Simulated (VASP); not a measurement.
GaN: single point with PBE+D3(BJ)

The system is GaN, a slab with vacuum.

```xyz
2
Lattice="3.2591 0.0000 0.0000 -1.6296 2.8225 0.0000 0.0000 0.0000 21.3200" Properties=species:S:1:pos:R:3 pbc="T T T"
Ga    0.0000    0.0000   13.7398
N     0.0000    1.8817   13.7839
```

```yaml
Program: VASP 6.6.1
Task: single point
Functional: PBE
Dispersion: D3(BJ)
Potentials_or_basis: VASP PAW PBE potentials, release 64 (Ga_d, N)
Cutoff: 520 eV
k_mesh: 12 × 12 × 1
Occupations: gaussian, width 0.04 eV
Spin: no spin polarisation
Dipole_correction: yes
Further_INCAR_settings: ALGO = Normal; EDIFF = 1e-06; NBANDS = 16; NELMDL = -8
```

- Largest force: 0.163 eV/Å
- Band gap on the k mesh: 1.88 eV (least direct gap 2.29 eV)
- Dispersion energy per atom: -0.086 eV

Forces on the atoms (eV/Å):
```
Ga   0.000  0.000  0.163
N    0.000  0.000 -0.163
```

Levels at points of the mesh, in eV from the valence-band top:
```tsv
k point	band 6	band 7	band 8	band 9	band 10	band 11	band 12	band 13
(0.00, 0.00, 0.00)	-12.54	-2.44	-0.41	-0.41	1.88	4.73	5.11	5.56
(0.50, 0.00, 0.00)	-11.37	-5.99	-2.07	-0.32	4.60	4.95	8.08	9.06
```

Wall time 2.3 min on 1 thread of Intel Xeon 8481C, on a shared host, peak memory 0.31 GiB.
